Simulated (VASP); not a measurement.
Be:

```
Be
1.0
    -1.95472    1.95472    1.06634
     1.95472   -1.95472    1.06634
     1.95472    1.95472   -1.06634
Be
2
Direct
  0.00000 0.00000 0.00000
  0.75000 0.25000 0.50000
```

* Program: VASP 6.6.1
* Task: relaxation of cell and atoms
* Functional: PBEsol
* Potentials or basis: VASP PAW PBE potentials, release 64 (Be)
* Cutoff: 600 eV
* k mesh: 8 × 8 × 8
* Occupations: gaussian, width 0.1 eV
* Spin: no spin polarisation

At the start: pressure 12.1 GPa; volume 8.15 Å³/atom.

Q: Where does the relaxation end?

A: Over 6 steps the energy falls by 66.5 meV/atom and the volume is 9.34 Å³/atom (+14.6 %); space group I4_1/amd (No. 141, to 0.1 Å) before and after.

The path:
| step | energy change (eV) | largest force (eV/Å) | pressure (GPa) | volume (Å³) |
| --- | --- | --- | --- | --- |
| 1 | 0.0000 | 0.0000 | 12.13 | 16.30 |
| 2 | -0.1098 | 0.0000 | 3.29 | 17.79 |
| 3 | -0.1140 | 0.0000 | -4.74 | 19.75 |
| 4 | -0.1303 | 0.0000 | -1.32 | 18.81 |
| 5 | -0.1328 | 0.0000 | -0.14 | 18.64 |
| 6 | -0.1331 | 0.0000 | -0.42 | 18.68 |

Final structure:
```
Be
1.0
    -2.10083    2.10083    1.05800
     2.10083   -2.10083    1.05800
     2.10083    2.10083   -1.05800
Be
2
Direct
  0.00000 0.00000 0.00000
  0.75000 0.25000 0.50000
```

Caveat: the k points lie up to 0.42 Å⁻¹ apart in the final cell, too coarse for converged energies and pressures of a metal; the PAW data sets were made with another functional, which shifts forces and pressure a little.

The PBEsol cell relaxation behind this (2 atoms in its input) took 13 s (wall time) on one MPI rank of Intel Xeon (Emerald Rapids). Launch command: `mpirun -np 1 vasp_std > vasp.out`. The host was shared with other jobs.
